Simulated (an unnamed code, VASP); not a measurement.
One calculation of PdPtC4N4, two programs

```
Pd Pt C N
1.0
     5.26657    0.00000    0.00000
     0.00000    5.40019    0.00000
     0.00000    0.00000    6.51139
Pd Pt C N
1 1 4 4
Direct
  0.50000 0.00000 0.00000
  0.00000 0.50000 0.50000
  0.25569 0.61634 0.70204
  0.25569 0.38366 0.29796
  0.74431 0.61634 0.29796
  0.74431 0.38366 0.70204
  0.39189 0.74828 0.79312
  0.39189 0.25172 0.20688
  0.60811 0.74828 0.20688
  0.60811 0.25172 0.79312
```

Change from the starting cell: the structure that the rattled cell fell into.

Alike in both runs: functional PBE; k mesh 6 × 6 × 4; occupations gaussian, width 0.02 eV; no spin polarisation.

The unnamed code relaxed the structure, and its values are those at the end. VASP's run is a single point on that final structure, the one shown.

```csv
,VASP,unnamed code
version,VASP 6.6.1,unnamed code
potentials or method,"VASP PAW PBE potentials, release 64 (Pd, Pt, C, N)","scalar-relativistic, plane waves, PAW"
plane-wave cutoff (eV),520,420
valence electrons in the cell,56,72
```

|  | VASP | unnamed code | unnamed code less VASP |
| --- | --- | --- | --- |
| gap on the k mesh at the Fermi level (eV) | 0.95 | 0.98 | +0.026 |
| least direct gap on the mesh (eV) | 0.95 | 0.98 | +0.026 |
| pressure (GPa) | 0.2 | 0.0 | -0.26 |
| rms of the force components (eV/Å) | 0.187 | 0.006 | -0.1808 |

One of these differences is far larger than is usual between the two programs; its cause wasn't traced. VASP's potentials hold 56 valence electrons a cell and the unnamed code's 72, so a difference there can come from the potentials and not from the codes.

Neither program's run includes spin-orbit coupling. Noted on VASP's run: the standard files for N, O and F lose accuracy on very short bonds.

Run times:

- unnamed code: 102 s of wall time on 1 thread of an AMD EPYC 9R14 (Zen 4), started by `dft run input.yaml --threads 1 --pin off --max-ram 2560MiB --backend cpu --events-out ev --progress --plain --runs-dir out`.

Each time is that of a single run on a host shared with other jobs, which can slow it. The unnamed code's time covers its whole relaxation, of 5 steps. The unnamed code was a development build.
